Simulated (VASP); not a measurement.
# Zr3SiO8 in VASP: further runs

The runs below take Zr3SiO8 through single point, with PBE.

Program: VASP 6.6.1. These are calculated values, not measurements. Logs are shortened: lines on timing, memory, paths and dates and some standing lists are left out, and cuts for length are marked.

## 1. The cell of the first run

The typed cell holds 12 atoms: a = 5.060 Å, b = 5.060 Å, c = 5.063 Å, α = 90.00°, β = 90.00°, γ = 90.00°.

## 2. Single point, PBE

Contents of INCAR:

```
  PREC = Accurate
  ENCUT = 600
  EDIFF = 1E-6
  ISMEAR = 0
  SIGMA = 0.1
  LREAL = F
  LASPH = T
  NELM = 120
  ALGO = Normal
  ISIF = 2
  LWAVE = F
  LCHARG = F
  GGA = PE
  NBANDS = 56
  GGA_COMPAT = F
```

Contents of KPOINTS:

```
Automatic mesh
0
Gamma
  4 4 4
```

Contents of POSCAR:

```
Zr3SiO8
1.0
    3.5782531610      3.5782531610      0.0000000000
   -3.5782531610      3.5782531610      0.0000000000
    0.0000000000      0.0000000000      5.0633047508
Si Zr O
1 3 8
Direct
    0.0000000000      0.5000000000      0.5000000000
    0.5000000000      0.0000000000      0.5000000000
    0.0000000000      0.0000000000      0.0000000000
    0.5000000000      0.5000000000      0.0000000000
    0.1924638187      0.3075361813      0.6922773605
    0.8075361813      0.6924638187      0.6922773605
    0.3048968971      0.8048968971      0.8050358975
    0.6951031029      0.1951031029      0.8050358975
    0.1924638187      0.6924638187      0.3077226395
    0.8075361813      0.3075361813      0.3077226395
    0.3048968971      0.1951031029      0.1949641025
    0.6951031029      0.8048968971      0.1949641025
```

Potentials or basis: VASP PAW PBE potentials, release 64 (Si, Zr_sv, O).

Started as:

```bash
cat potpaw_PBE.64/Si/POTCAR potpaw_PBE.64/Zr_sv/POTCAR potpaw_PBE.64/O/POTCAR > POTCAR
mpirun -np 1 vasp_std > vasp.out
```

OUTCAR:

```text
PREC = Accurate
   ENCUT = 600
   EDIFF = 1E-6
   ISMEAR = 0
   LREAL = F
   LASPH = T
   NELM = 120
   ISIF = 2
   GGA = PE

 ion  position               nearest neighbor table
   1  0.000  0.500  0.500-   5 1.69   6 1.69   9 1.69  10 1.69
   2  0.500  0.000  0.500-   7 2.08   8 2.08  11 2.08  12 2.08   9 2.41  10 2.41   5 2.41   6 2.41
                             3 3.58   4 3.58   3 3.58   4 3.58   4 3.58   4 3.58   3 3.58   3 3.58
   3  0.000  0.000  0.000-   7 2.08   8 2.08  11 2.08  12 2.08   9 2.41  10 2.41   5 2.41   6 2.41
                             4 3.58   4 3.58   4 3.58   4 3.58   2 3.58   2 3.58   2 3.58   2 3.58
   4  0.500  0.500  0.000-   7 2.08   8 2.08  11 2.08  12 2.08   9 2.41  10 2.41   5 2.41   6 2.41
                             3 3.58   3 3.58   3 3.58   3 3.58   2 3.58   2 3.58   2 3.58   2 3.58
   5  0.192  0.308  0.692-   1 1.69   2 2.41   3 2.41   4 2.41
   6  0.808  0.692  0.692-   1 1.69   2 2.41   3 2.41   4 2.41
   7  0.305  0.805  0.805-   3 2.08   4 2.08   2 2.08
   8  0.695  0.195  0.805-   3 2.08   4 2.08   2 2.08
   9  0.192  0.692  0.308-   1 1.69   2 2.41   3 2.41   4 2.41
  10  0.808  0.308  0.308-   1 1.69   2 2.41   3 2.41   4 2.41
  11  0.305  0.195  0.195-   3 2.08   4 2.08   2 2.08
  12  0.695  0.805  0.195-   3 2.08   4 2.08   2 2.08

  LATTYP: Found a simple tetragonal cell.
 ALAT       =     5.0604141499
 C/A-ratio  =     1.0005712182

  Lattice vectors:

 A1 = (   3.5782531610,   3.5782531610,   0.0000000000)
 A2 = (  -3.5782531610,   3.5782531610,   0.0000000000)
 A3 = (   0.0000000000,   0.0000000000,   5.0633047508)

Analysis of symmetry for initial positions (statically):
=====================================================================
 Subroutine PRICEL returns:
 Original cell was already a primitive cell.

 Routine SETGRP: Setting up the symmetry group for a
 simple tetragonal supercell.

 Subroutine GETGRP returns: Found  8 space group operations
 (whereof  4 operations were pure point group operations)
 out of a pool of 16 trial point group operations.

The static configuration has the point symmetry D_2 .
 The point group associated with its full space group is D_2d.

Analysis of symmetry for dynamics (positions and initial velocities):
=====================================================================
 Subroutine PRICEL returns:
 Original cell was already a primitive cell.
[... 130 lines left out ...]
   POTIM  = 0.5000    time-step for ionic-motion
   TEBEG  =    0.0;   TEEND  =   0.0 temperature during run
   PSTRESS=    0.0 pullay stress
   NELECT =      88.0000    total number of electrons
   NUPDOWN=      -1.0000    fix difference up-down
   EMIN   =  10.00;   EMAX   =-10.00  energy-range for DOS
   EFERMI =   0.00;   METHOD = LEGACY
   ISMEAR =     0;   SIGMA  =   0.10  broadening in eV -4-tet -1-fermi 0-gaus
   EFERMI_NEDOS =   21; number of points for ismear=-14 and -15
   IALGO  =     38    algorithm
   IMIX   =      4    mixing-type and parameters
     AMIX     =   0.40;   BMIX     =  1.00
     AMIX_MAG =   1.60;   BMIX_MAG =  1.00
  volume/ion in A,a.u.               =      10.81        72.92
  Fermi-wavevector in a.u.,A,eV,Ry     =   1.438689  2.718728 28.161702  2.069827
  Thomas-Fermi vector in A             =   2.557628
   LORBIT       =      0    0 simple, 1 ext, 2 COOP (PROOUT), +10 PAW based schemes
   GGA     = PE    functional components
   LHFCALC =     F    Hartree Fock is set to
   AEXX    =    0.0000 exact exchange contribution
   IVDW    =     0    specifies the selected vdW correction
   LEPSILON=     F    determine dielectric tensor
   LRPA    =     F    only Hartree local field effects (RPA)
 non-spin polarized calculation
 Gauss-broadening in eV      SIGMA  =   0.10
  energy-cutoff  :      600.00
  volume of cell :      129.66
 maximum number of plane-waves:      4385
   NGX = 21   NGY = 21   NGZ = 21

 number of electron      87.9999983 magnetization

 Free energy of the ion-electron system (eV)
  ---------------------------------------------------
  ext. energy  EPLUGINS =         0.00000000
  ---------------------------------------------------
  free energy    TOTEN  =      -109.46995678 eV

  energy without entropy =     -109.46995678  energy(sigma->0) =     -109.46995678

 E-fermi :   6.7524     XC(G=0): -11.5556

 val. band max:        6.2372046961   @ k =   0.0000   0.0000   0.5000
 cond. band min:      10.0731775384   @ k =   0.0000   0.0000   0.0000
 fundamental gap:      3.8359728423
 Fermi energy:         6.7524386750

 k-point     1 :       0.0000    0.0000    0.0000
  band No.  band energies     occupation
      1     -41.5540      2.00000
      2     -41.5045      2.00000
      3     -41.5005      2.00000
      4     -20.0187      2.00000
      5     -20.0187      2.00000
      6     -20.0187      2.00000
[... 1051 lines left out ...]
     55      12.8493      0.00000
     56      12.8498      0.00000

------------------------ aborting loop because EDIFF is reached ----------------------------------------

  FORCE on cell =-STRESS in cart. coord.  units (eV):
  Direction    XX          YY          ZZ          XY          YZ          ZX
  --------------------------------------------------------------------------------------
  -------------------------------------------------------------------------------------
  Total       -0.1989839     -0.1989839     -0.2891263      0.0000000      0.0000000      0.0000000
  in kB       -2.4587954     -2.4587954     -3.5726630      0.0000000      0.0000000      0.0000000
  external PRESSURE =      -2.8300846 kB  Pullay stress =       0.0000000 kB

 VOLUME and BASIS-vectors are now :
 -----------------------------------------------------------------------------
  energy-cutoff  :      600.00
  volume of cell :      129.66
      direct lattice vectors                 reciprocal lattice vectors
     3.578253161  3.578253161  0.000000000     0.139732986  0.139732986  0.000000000
    -3.578253161  3.578253161  0.000000000    -0.139732986  0.139732986  0.000000000
     0.000000000  0.000000000  5.063304751     0.000000000  0.000000000  0.197499469

 POSITION                                       TOTAL-FORCE (eV/Angst)
 -----------------------------------------------------------------------------------
     -1.78913      1.78913      2.53165         0.000000      0.000000     -0.000000
      1.78913      1.78913      2.53165         0.000000      0.000000     -0.000000
      0.00000      0.00000      0.00000         0.000000      0.000000     -0.000000
      0.00000      3.57825      0.00000         0.000000      0.000000     -0.000000
     -0.41176      1.78913      3.50521         0.030735      0.000000      0.020080
      0.41176      5.36738      3.50521        -0.030735      0.000000      0.020080
     -1.78913      3.97112      4.07614         0.000000     -0.006795     -0.012853
      1.78913      3.18538      4.07614         0.000000      0.006795     -0.012853
     -1.78913      3.16650      1.55809         0.000000      0.030735     -0.020080
      1.78913      3.99001      1.55809         0.000000     -0.030735     -0.020080
      0.39287      1.78913      0.98716        -0.006795      0.000000      0.012853
     -0.39287      5.36738      0.98716         0.006795      0.000000      0.012853
 -----------------------------------------------------------------------------------
    total drift:                               -0.000000      0.000000     -0.000000

  FREE ENERGIE OF THE ION-ELECTRON SYSTEM (eV)
  ---------------------------------------------------
  free  energy   TOTEN  =      -109.4699567762 eV

  energy  without entropy=     -109.4699567762  energy(sigma->0) =     -109.46995678
```

stdout:

```text
POSCAR found type information on POSCAR SiZrO
 POSCAR found :  3 types and      12 ions
 scaLAPACK will be used
 LDA part: xc-table for (Slater+PW92), standard interpolation
 POSCAR, INCAR and KPOINTS ok, starting setup
 FFT: planning ... GRIDC
 FFT: planning ... GRID_SOFT
 FFT: planning ... GRID
 WAVECAR not read
 entering main loop
```

Wall time 4.5 min (1 thread of Oxide Virtual Turin-like, shared host); peak memory 0.28 GiB.

Results:

| Item | Value |
| --- | --- |
| Free energy | -109.4700 eV |
| Pressure | -0.3 GPa |
| Largest force | 0.037 eV/Å |
| Band gap on the k mesh | 3.84 eV (least direct gap 3.87 eV) |

Forces in eV/Å, atoms in the order of the input:
```
Si   0.000  0.000  0.000
Zr   0.000  0.000  0.000
Zr   0.000  0.000  0.000
Zr   0.000  0.000  0.000
O    0.031  0.000  0.020
O   -0.031  0.000  0.020
O    0.000 -0.007 -0.013
O    0.000  0.007 -0.013
O    0.000  0.031 -0.020
O    0.000 -0.031 -0.020
O   -0.007  0.000  0.013
O    0.007  0.000  0.013
```

Levels at points of the mesh, in eV from the valence-band top:
```
           k point  band 40  band 41  band 42  band 43  band 44  band 45  band 46  band 47  band 48  band 49
(0.00, 0.00, 0.00)    -1.18    -1.18    -0.04    -0.04    -0.04     3.84     3.84     5.04     5.49     5.49
(0.50, 0.00, 0.00)    -1.06    -0.95    -0.95     0.00     0.00     4.02     4.09     4.64     5.42     5.46
(0.50, 0.50, 0.00)    -1.13    -0.91    -0.88    -0.36    -0.36     4.06     4.06     4.65     5.10     5.32
(0.00, 0.00, 0.50)    -1.06    -0.95    -0.95     0.00     0.00     4.02     4.09     4.65     5.42     5.46
(0.50, 0.00, 0.50)    -1.13    -0.91    -0.88    -0.36    -0.36     4.05     4.05     4.65     5.11     5.32
(0.50, 0.50, 0.50)    -1.18    -1.18    -0.49    -0.49    -0.49     4.22     4.23     4.23     5.08     5.09
```

A k mesh can miss the band edges.

## 3. Single point, PBE

Contents of INCAR:

```
  PREC = Accurate
  ENCUT = 600
  EDIFF = 1E-6
  ISMEAR = 0
  SIGMA = 0.02
  LREAL = False
  LASPH = True
  NELM = 120
  ALGO = Normal
  ISIF = 2
  LWAVE = False
  LCHARG = False
  GGA = PE
  NBANDS = 56
  GGA_COMPAT = False
```

Contents of KPOINTS:

```
regular mesh
0
Gamma
  6 6 6
```

Contents of POSCAR:

```
Zr3SiO8
1.0
    3.5770890711      3.5770890711      0.0000000000
   -3.5770890711      3.5770890711      0.0000000000
    0.0000000000      0.0000000000      5.0588194315
Si Zr O
1 3 8
Direct
    0.0000000000      0.5000000000      0.5000000000
    0.5000000000      0.0000000000      0.5000000000
    0.0000000000      0.0000000000      0.0000000000
    0.5000000000      0.5000000000      0.0000000000
    0.1924790188      0.3075209812      0.6924746769
    0.8075209812      0.6924790188      0.6924746769
    0.3048767241      0.8048767241      0.8048785609
    0.6951232759      0.1951232759      0.8048785609
    0.1924790188      0.6924790188      0.3075253231
    0.8075209812      0.3075209812      0.3075253231
    0.3048767241      0.1951232759      0.1951214391
    0.6951232759      0.8048767241      0.1951214391
```

Potentials or basis: VASP PAW PBE potentials, release 64 (Si, Zr_sv, O).

Started as:

```bash
cat potpaw_PBE.64/Si/POTCAR potpaw_PBE.64/Zr_sv/POTCAR potpaw_PBE.64/O/POTCAR > POTCAR
mpirun -np 1 vasp_std > vasp.out
```

Wall time 9.2 min (1 thread of Oxide Virtual Turin-like, shared host); peak memory 0.38 GiB.

Results (log left out):

| Property | Result |
| --- | --- |
| Free energy | -109.4699 eV |
| Pressure | 0.0 GPa |
| Largest force | 0.030 eV/Å |
| Band gap on the k mesh | 3.85 eV (least direct gap 3.88 eV) |

Forces on the atoms (eV/Å):
```
Si   0.000  0.000  0.000
Zr   0.000  0.000  0.000
Zr   0.000  0.000  0.000
Zr   0.000  0.000  0.000
O    0.025  0.000  0.018
O   -0.025  0.000  0.018
O    0.000 -0.011 -0.007
O    0.000  0.011 -0.007
O    0.000  0.025 -0.018
O    0.000 -0.025 -0.018
O   -0.011  0.000  0.007
O    0.011  0.000  0.007
```

Levels at points of the mesh, in eV from the valence-band top:
```tsv
k point	band 42	band 43	band 44	band 45	band 46	band 47
(0.00, 0.00, 0.00)	-0.04	-0.04	-0.04	3.85	3.85	5.05
(0.50, 0.00, 0.00)	-0.95	0.00	0.00	4.03	4.10	4.66
(0.50, 0.50, 0.00)	-0.88	-0.36	-0.36	4.06	4.06	4.66
(0.00, 0.00, 0.50)	-0.95	0.00	0.00	4.03	4.10	4.66
(0.50, 0.00, 0.50)	-0.88	-0.36	-0.36	4.06	4.06	4.66
(0.50, 0.50, 0.50)	-0.49	-0.49	-0.49	4.24	4.24	4.24
```

A k mesh can miss the band edges.
